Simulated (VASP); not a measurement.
Write the native input for VASP 6.6.1 that does the following.

- Task: single point
- Functional: LDA
- Potentials or basis: VASP PAW LDA potentials, release 64 (Ga_d, As)
- Cutoff: 500 eV
- k mesh: 12 × 12 × 12
- Occupations: gaussian, width 0.01 eV
- Spin: no spin polarisation
- Dipole correction: no
- Further INCAR settings: ALGO = Normal; EDIFF = 1e-06; NBANDS = 16

The structure of GaAs lies in POSCAR:

```
GaAs
1.0
    0.0000000000      2.8016260665      2.8016260665
    2.8016260665      0.0000000000      2.8016260665
    2.8016260665      2.8016260665      0.0000000000
Ga As
1 1
Direct
    0.0000000000      0.0000000000      0.0000000000
    0.2500000000      0.2500000000      0.2500000000
```

One way to write it, as run:

INCAR

```
ALGO = Normal
EDIFF = 1E-6
ENCUT = 500
GGA = CA
GGA_COMPAT = False
ISIF = 2
ISMEAR = 0
LASPH = True
LCHARG = False
LREAL = False
LWAVE = False
NBANDS = 16
NELM = 120
PREC = Accurate
SIGMA = 0.01
```

KPOINTS

```
k-points
0
Gamma
  12 12 12
```

Potentials or basis: VASP PAW LDA potentials, release 64 (Ga_d, As).

Launch:

```console
$ cat potpaw_LDA.64/Ga_d/POTCAR potpaw_LDA.64/As/POTCAR > POTCAR
$ mpirun -np 1 vasp_std > vasp.out
```

It gave:

* Pressure: 0.3 GPa
* Band gap on the k mesh: 0.54 eV

Caveat: semilocal functionals underestimate gaps, and a narrow one can read as zero.

Wall time 56 s on 1 thread of Intel(R) Xeon(R) Processor (Emerald Rapids), with other jobs on the host, peak memory 0.18 GiB.
